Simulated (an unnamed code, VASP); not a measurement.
## Al2InN3: VASP beside the unnamed code

INCAR

```
PREC = Accurate ; ENCUT = 520
EDIFF = 1E-6 ; ISMEAR = 0
SIGMA = 0.01 ; LREAL = F
LASPH = T ; NELM = 100
ALGO = Normal ; ISIF = 2
LWAVE = F ; LCHARG = F
GGA = PE ; NBANDS = 26
```

Contents of KPOINTS:

```
regular mesh
0
Gamma
  8 8 8
```

POSCAR

```
Al2InN3
1.0
   -1.6035303856      4.8479302155      2.2841832816
    1.6035303856     -4.8479302155      2.2841832816
    1.6035303856      4.8479302155     -2.2841832816
Al N In
2 3 1
Direct
    0.6716146606      1.0011716692      0.6704429914
    0.3307286779      0.0011716692      0.3295570086
    0.4578117915      0.2745205120      0.1832912795
    0.0912292325      0.2745205120      0.8167087205
    0.6957414195      0.1957414195      0.5000000000
    0.0028742180      0.0028742180      0.0000000000
```

Input for the unnamed code:

```yaml
crystal:
  lattice:
    - [-1.6035303856, 4.8479302155, 2.2841832816]
    - [1.6035303856, -4.8479302155, 2.2841832816]
    - [1.6035303856, 4.8479302155, -2.2841832816]
  atoms:
    - { symbol: Al, position: [0.6716146606, 1.0011716692, 0.6704429914] }
    - { symbol: "N", position: [0.4578117915, 0.274520512, 0.1832912795] }
    - { symbol: Al, position: [0.3307286779, 0.0011716692, 0.3295570086] }
    - { symbol: "N", position: [0.0912292325, 0.274520512, 0.8167087205] }
    - { symbol: In, position: [0.002874218, 0.002874218, 0.0] }
    - { symbol: "N", position: [0.6957414195, 0.1957414195, 0.5] }
kpoints:
  mp_grid: { grid: [8, 8, 8] }
hamiltonian:
  xc: pbe
scf:
  occupations: { method: fixed }
  n_extra_bands: 5
output:
  forces: true
  stress: true
  eigenvalues: true
```

Alike in both runs: task single point; functional PBE; k mesh 8 × 8 × 8; no spin polarisation.

```csv
,VASP,unnamed code
version,VASP 6.6.1,unnamed code
potentials or method,"VASP PAW PBE potentials, release 64 (Al, N, In_d)","plane waves, PAW"
plane-wave cutoff (eV),520,420
occupations,"gaussian, width 0.01 eV",fixed
valence electrons in the cell,34,34
```

```tsv
	VASP	unnamed code	unnamed code less VASP
gap on the k mesh at the Fermi level (eV)	1.79	1.80	+0.007
pressure (GPa)	5.4	5.4	+0.07
rms of the force components (eV/Å)	0.031	0.024	-0.0069
```

How long it took:

|  | VASP | unnamed code |
| --- | --- | --- |
| wall time | not given | 7.4 s |
| run on | 1 core | 2 threads |
| processor | Intel Xeon 6975P-C (Granite Rapids) | Arm Neoverse V1 |
| launch command | `mpirun -np 1 vasp_std > vasp.out` | `dft run input.yaml --threads 2 --pin off --max-ram 3686MiB --backend cpu --events-out ev --progress --plain --runs-dir out` |

Each run was timed once on a host shared with other jobs, which can slow it. A run may also have computed things that aren't shown. The unnamed code was a development build.
